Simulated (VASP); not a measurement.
Here is a VASP 6.6.1 calculation.

File INCAR:

```
SYSTEM = ZrGa2S2
ALGO = Normal ; EDIFF = 1E-6
EDIFFG = -0.04 ; ENCUT = 600
GGA = PE ; IBRION = 2
ISIF = 3 ; ISMEAR = 0
LASPH = .TRUE. ; LCHARG = .FALSE.
LREAL = .FALSE. ; LWAVE = .FALSE.
NELM = 80 ; NSW = 90
PREC = Accurate ; SIGMA = 0.1
```

KPOINTS

```
k-points
0
G
  6 6 4
  0 0 0
```

POSCAR

```
ZrGa2S2
1.0
    5.1460900600      0.0000000000      0.0000000000
   -2.5730450300      4.4566447200      0.0000000000
    0.0000000000      0.0000000000      4.7694841300
Zr Ga S
1 2 2
Direct
    0.0000000000      0.0000000000      0.0000000000
    0.3333333300      0.6666666700      0.5000000000
    0.6666666700      0.3333333300      0.5000000000
    0.3333333300      0.6666666700      0.0000000000
    0.6666666700      0.3333333300      0.0000000000
```

Potentials or basis: VASP PAW PBE potentials, release 64 (Zr_sv, Ga_d, S).

Command:

```bash
$ cat potpaw_PBE.64/Zr_sv/POTCAR potpaw_PBE.64/Ga_d/POTCAR potpaw_PBE.64/S/POTCAR > POTCAR
$ mpirun -np 1 vasp_std > vasp.out
```

Q: Estimate the relaxed volume.

A: 19.96 Å³/atom.

Q: Predict the relaxed cell.

A: a = 4.665 Å, b = 4.665 Å, c = 5.296 Å, α = 90.00°, β = 90.00°, γ = 120.00°.

Q: What does it give for the band gap on the k mesh?

A: Zero (bands 25 and 26 overlap by 1.40 eV).

Q: Estimate the space group after relaxing (to 0.1 Å).

A: P6/mmm (No. 191).

The path:
| step | energy change (eV) | largest force (eV/Å) | pressure (GPa) | volume (Å³) |
| --- | --- | --- | --- | --- |
| 1 | 0.0000 | 0.0000 | -6.62 | 109.38 |
| 2 | -0.8289 | 0.0000 | 1.29 | 95.35 |
| 3 | -0.8514 | 0.0000 | 5.91 | 91.30 |
| 4 | -0.8649 | 0.0000 | 3.83 | 92.91 |
| 5 | -1.0356 | 0.0000 | 2.34 | 96.43 |
| 6 | -1.0397 | 0.0000 | 2.20 | 97.28 |
| 7 | -1.0495 | 0.0000 | -1.41 | 101.66 |
| 8 | -1.0589 | 0.0000 | 0.04 | 99.82 |

Timing: the PBE cell relaxation behind this (5 atoms in its input) needed 4.5 min on one MPI rank of Intel Xeon 6975P-C (Granite Rapids). The host was shared with other jobs, which can slow a run.
